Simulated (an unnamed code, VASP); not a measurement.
**CaGeH4: VASP beside the unnamed code**

```xyz
12
Lattice="4.9874 0.0000 0.0000 0.0000 4.9874 0.0000 0.0000 0.0000 5.5944" Properties=species:S:1:pos:R:3 pbc="T T T"
Ca    0.0000    0.0000    0.0000
Ca    2.4937    2.4937    0.0000
Ge    0.0000    0.0000    2.7972
Ge    2.4937    2.4937    2.7972
H     1.4212    3.9149    1.5647
H     1.0725    1.4212    1.5647
H     3.5662    1.0725    1.5647
H     3.9149    3.5662    1.5647
H     1.4212    1.0725    4.0297
H     1.0725    3.5662    4.0297
H     3.5662    3.9149    4.0297
H     3.9149    1.4212    4.0297
```

Alike in both runs: functional PBE; k mesh 8 × 8 × 8; occupations gaussian, width 0.1 eV; no spin polarisation.

The unnamed code relaxed the structure, and its values are those at the end. VASP's run is a single point on that final structure, the one shown.

|  | VASP | unnamed code |
| --- | --- | --- |
| version | VASP 6.6.1 | unnamed code |
| potentials or method | VASP PAW PBE potentials, release 64 (Ca_sv, Ge_d, H) | scalar-relativistic, plane waves, PAW |
| plane-wave cutoff (eV) | 500 | 420 |
| valence electrons in the cell | 56 | 56 |

|  | VASP | unnamed code | unnamed code less VASP |
| --- | --- | --- | --- |
| gap on the k mesh at the Fermi level (eV) | none | none | - |
| pressure (GPa) | 0.0 | 0.0 | +0.03 |

A gap of «none» marks a metal or a gap that the smearing closes.

Time and hardware:

- unnamed code: 94 s of wall time on 1 thread of an Arm Neoverse V2, started by `dft run input.yaml --threads 1 --pin off --max-ram 2560MiB --backend cpu --events-out ev --progress --plain --runs-dir out`.

Each run was timed once on a host shared with other jobs, which can slow it. The unnamed code's time covers its whole relaxation, of 4 steps. The unnamed code was a development build. These times show the scale of the cost.
